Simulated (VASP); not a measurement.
**CaSe: single point with PBE-based screened hybrid with 5 % exact exchange**

The system is CaSe.

```
Ca Se
1.0
     3.63478    0.00000    0.00000
     0.00000    3.63478    0.00000
     0.00000    0.00000    3.63478
Ca Se
1 1
Direct
  0.00000 0.00000 0.00000
  0.50000 0.50000 0.50000
```

```json
{"Program": "VASP 6.6.1", "Task": "single point", "Functional": "PBE-based screened hybrid with 5 % exact exchange", "Potentials or basis": "VASP PAW PBE potentials, release 64 (Ca_sv, Se)", "Cutoff": "520 eV", "k mesh": "4 × 4 × 4", "Occupations": "gaussian, width 0.01 eV", "Spin": "no spin polarisation"}
```

```yaml
Pressure: 1.0 GPa
Band_gap_on_the_k_mesh: 0.95 eV
```

Levels at points of the mesh, in eV from the valence-band top:
```csv
k point,band 6,band 7,band 8,band 9,band 10,band 11
"(0.00, 0.00, 0.00)",-0.89,-0.89,-0.89,1.30,1.30,2.29
"(0.50, 0.00, 0.00)",-5.04,-1.07,-1.07,2.28,4.85,4.95
"(0.50, 0.50, 0.00)",-3.65,-3.65,0.00,0.95,3.19,3.43
"(0.50, 0.50, 0.50)",-3.78,-3.78,-3.78,4.04,4.04,4.04
```

Wall time 3.9 min on 1 thread of Intel(R) Xeon(R) Platinum 8559C (Emerald Rapids), on a shared host, peak memory 0.27 GiB.

Caveat: the k points lie up to 0.43 Å⁻¹ apart; the structure was generated, so it needn't be the stable form of CaSe; the PAW data sets were made with another functional, which shifts forces and pressure a little. A k mesh can miss the band edges.
